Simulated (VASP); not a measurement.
A run of VASP 6.6.1 is set up as follows.

Contents of INCAR:

```
SYSTEM = TiAu
  ALGO = Normal
  EDIFF = 1E-6
  ENCUT = 500
  GGA_COMPAT = .FALSE.
  ISIF = 2
  ISMEAR = 0
  ISPIN = 2
  KPAR = 4
  LASPH = .TRUE.
  LCHARG = .FALSE.
  LMAXMIX = 4
  LORBIT = 11
  LREAL = .FALSE.
  LWAVE = .FALSE.
  MAGMOM = 1 1 1 1 0 0 0 0
  NBANDS = 60
  NELM = 200
  PREC = Accurate
  SIGMA = 0.05
```

Contents of KPOINTS:

```
k-points
0
G
  8 6 6
  0 0 0
```

File POSCAR:

```
TiAu
1.0
   -4.5857700708      0.0000000000      0.0000000000
    0.0000000000      0.0000000000     -4.9123241921
    0.0000000000     -5.5873269434      0.0000000000
Ti Au
4 4
Direct
   -0.2500000000     -0.8173023415      0.0000000000
   -0.7500000000     -0.1826976585      0.0000000000
   -0.2500000000     -0.8173023415      0.5000000000
   -0.7500000000     -0.1826976585      0.5000000000
   -0.2500000000     -0.3218130339     -0.2500000000
   -0.7500000000     -0.6781869661     -0.2500000000
   -0.2500000000     -0.3218130339      0.2500000000
   -0.7500000000     -0.6781869661      0.2500000000
```

Potentials or basis: VASP PAW LDA potentials, release 64 (Ti_sv, Au).

Launch:

```bash
$ cat potpaw_LDA.64/Ti_sv/POTCAR potpaw_LDA.64/Au/POTCAR > POTCAR
$ mpirun -np 4 vasp_std > vasp.out
```

Estimate the largest force.

0.028 eV/Å.

What does it give for the net moment?

1.57 μB per cell.

What does it give for the pressure?

0.5 GPa.

Estimate the site moments.

Ti +0.30; Au +0.02 μB.

Forces on the atoms (eV/Å):
```
Ti   0.000  0.000  0.028
Ti   0.000  0.000 -0.028
Ti   0.000  0.000  0.028
Ti   0.000  0.000 -0.028
Au   0.000  0.000  0.018
Au   0.000  0.000 -0.018
Au   0.000  0.000  0.018
Au   0.000  0.000 -0.018
```

Caveat: a moment this small can come from the mesh or the smearing.

The LDA single point behind this (8 atoms in its input) took 4.5 min (wall time) on 4 MPI ranks of Intel Xeon Platinum 8488C (Sapphire Rapids). The host was shared with other jobs.
